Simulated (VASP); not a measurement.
A run of VASP 6.6.1:

INCAR

```
SYSTEM = TaAl18
ALGO = Normal
EDIFF = 1E-6
ENCUT = 400
GGA_COMPAT = .False.
ISIF = 2
ISMEAR = -1
LASPH = .True.
LCHARG = .False.
LREAL = .False.
LWAVE = .False.
NBANDS = 48
NELM = 120
NELMDL = -8
PREC = Accurate
SIGMA = 0.1
```

The input KPOINTS:

```
k-points
0
Gamma
  1 3 1
  0 0 0
```

File POSCAR:

```
TaAl18
1.0
   12.1500000000      0.0000000000      0.0000000000
    0.0000000000      5.7275650000      0.0000000000
    0.0000000000      0.0000000000     15.8637820000
Al Ta
18 1
Direct
    0.0000000000      0.0000000000      0.0630366706
    0.3333333333      0.0000000000      0.0630366706
    0.6666666667      0.0000000000      0.0630366706
    0.0000000000      0.5000030554      0.0630366706
    0.3333333333      0.5000030554      0.0630366706
    0.6666666667      0.5000030554      0.0630366706
    0.1705596708      0.2552917339      0.0763311044
    0.5040411523      0.2574043245      0.1138883527
    0.8208888889      0.3453998340      0.1511745434
    0.1682716049      0.7511918241      0.0584097790
    0.4897448560      0.7472110749      0.1343500560
    0.8058271605      0.8666510114      0.1880320847
   -0.0170205761      0.1880031043      0.2266924747
    0.3789053498      0.1100816839      0.2305124970
    0.6259176955      0.0625745845      0.2325864034
   -0.0088806584      0.6922488003      0.2168020211
    0.1869711934      0.4817404953      0.2148541880
    0.6282798354      0.5602206173      0.2327124768
    0.1763045267      0.9834894934      0.2085379136
```

Potentials or basis: VASP PAW LDA potentials, release 64 (Al, Ta_pv).

Command:

```bash
$ cat potpaw_LDA.64/Al/POTCAR potpaw_LDA.64/Ta_pv/POTCAR > POTCAR
$ mpirun -np 1 vasp_std > vasp.out
```

Hardware: 1 thread of Intel Xeon 8481C, on a shared host.

Task: How long does it take, and how much memory?

Result: It took 4.7 min on 1 thread of Intel Xeon 8481C, on a shared host, peak memory 0.56 GiB. Counts: scf iterations 26, k points 2.
